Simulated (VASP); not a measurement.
Set up this calculation in VASP 6.6.1, as the native input.

```yaml
Task: single point
Functional: PBE
Potentials_or_basis: VASP PAW PBE potentials, release 64 (Cd, F)
Cutoff: 600 eV
k_mesh: 8 × 8 × 8
Occupations: gaussian, width 0.01 eV
Spin: no spin polarisation
Dipole_correction: no
Further_INCAR_settings: ALGO = Normal; EDIFF = 1e-06; NBANDS = 20
```

The structure of CdF2 lies in POSCAR:

```
CdF2
1.0
    0.0000000000      2.7407380295      2.7407380295
    2.7407380295      0.0000000000      2.7407380295
    2.7407380295      2.7407380295      0.0000000000
Cd F
1 2
Direct
    0.0000000000      0.0000000000      0.0000000000
    0.2500000000      0.2500000000      0.2500000000
    0.7500000000      0.7500000000      0.7500000000
```

The input as run:

INCAR

```
SYSTEM = CdF2
PREC = Accurate
ENCUT = 600
EDIFF = 1E-6
ISMEAR = 0
SIGMA = 0.01
LREAL = .FALSE.
LASPH = .TRUE.
NELM = 120
ALGO = Normal
ISIF = 2
LWAVE = .FALSE.
LCHARG = .TRUE.
GGA = PE
LELF = .TRUE.
LVHAR = .TRUE.
NBANDS = 20
GGA_COMPAT = .FALSE.
```

KPOINTS

```
Automatic mesh
0
G
  8 8 8
  0 0 0
```

Potentials or basis: VASP PAW PBE potentials, release 64 (Cd, F).

Launch:

```console
$ cat potpaw_PBE.64/Cd/POTCAR potpaw_PBE.64/F/POTCAR > POTCAR
$ mpirun -np 1 vasp_std > vasp.out
```

Results of the run:

```json
{
  "Pressure": "0.4 GPa",
  "Band gap on the k mesh": "2.89 eV (least direct gap 3.45 eV)"
}
```

Run time: 22 s on 1 thread of Intel(R) Xeon(R) Processor (Emerald Rapids), on a shared host, peak memory 0.19 GiB.
